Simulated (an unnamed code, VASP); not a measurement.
**Two plane-wave programs on CdS**

The input POSCAR:

```
CdS
1.0
    4.2611695877      0.0000000000      0.0000000000
   -2.1305847939      3.6902811128      0.0000000000
    0.0000000000      0.0000000000      5.8041729400
Cd S
1 1
Direct
    0.0000000000      0.0000000000      0.4426919200
    0.6666666667      0.3333333333      0.4343080800
```

File INCAR.step1:

```
SYSTEM = CdS
ALGO = Normal
EDIFF = 1E-5
ENCUT = 600
GGA = PE
ISMEAR = -1
LASPH = .TRUE.
LCHARG = .FALSE.
LREAL = .FALSE.
LWAVE = .TRUE.
NBANDS = 16
NELM = 60
PREC = Accurate
SIGMA = 0.05
```

Contents of INCAR.step2:

```
SYSTEM = CdS
ALGO = Normal
EDIFF = 1E-7
EDIFFG = -0.01
ENCUT = 600
GGA = PE
HFSCREEN = 0.2079
IBRION = 2
ISIF = 3
ISMEAR = -1
ISTART = 1
LASPH = .TRUE.
LCHARG = .FALSE.
LHFCALC = .TRUE.
LREAL = .FALSE.
LWAVE = .FALSE.
NELM = 60
NSW = 60
PREC = Accurate
PRECFOCK = Normal
SIGMA = 0.05
```

Contents of KPOINTS:

```
k-points
0
G
  4 4 3
  0 0 0
```

input.yaml

```yaml
crystal:
  lattice:
    - [4.2611695877, 0.0, 0.0]
    - [-2.1305847939, 3.6902811128, 0.0]
    - [0.0, 0.0, 5.80417294]
  atoms:
    - { symbol: Cd, position: [0.0, 0.0, 0.44269192] }
    - { symbol: S, position: [0.6666666667, 0.3333333333, 0.43430808] }
hamiltonian:
  xc: hse06
  pseudopotentials: { kind: paw }
kpoints:
  mp_grid: { grid: [4, 4, 3] }
scf:
  occupations: { method: fermi_dirac, width: 0.05 }
output:
  forces: true
  stress: true
  eigenvalues: true
relax:
  f_tol: 0.01
  max_steps: 40
  cell: { stress_tol: 0.05 }
```

Alike in both runs: task relaxation of cell and atoms; functional HSE06; k mesh 4 × 4 × 3; occupations fermi-dirac, width 0.05 eV; no spin polarisation.

|  | VASP | unnamed code |
| --- | --- | --- |
| version | VASP 6.6.1 | unnamed code |
| potentials or method | VASP PAW PBE potentials, release 64 (Cd, S) | unnamed-code PAW |
| plane-wave cutoff (eV) | 600 | 420 |
| valence electrons in the cell | 18 | 26 |

```tsv
	VASP	unnamed code	unnamed code less VASP
gap on the k mesh at the Fermi level, each at its own relaxed structure (eV)	2.54	2.55	+0.013
relaxed volume (Å³/atom)	45.05	45.15	+0.107
relaxed length of the cell vector where the two differ most in proportion (Å)	5.804	5.837	+0.0332
```

VASP's potentials hold 18 valence electrons a cell and the unnamed code's 26, so a difference there can come from the potentials and not from the codes.

The k mesh is coarse, so the values compare programs but aren't converged. Noted on the unnamed code's run: odd divisions of the mesh miss points on the zone boundary, where band edges often lie, so the gap on the mesh can be too wide; the plane-wave basis is chosen anew once the cell has moved, so the energies of steps on either side of that aren't comparable.

Cost of the runs:

- unnamed code: 42 s of wall time on 1 NVIDIA H100 GPU, with 2 threads of an AMD EPYC 7R13 (Zen 3).

Each run was timed once on a shared host, so it is rough. The unnamed code's time covers its whole relaxation, of 7 steps. The unnamed code was a development build.
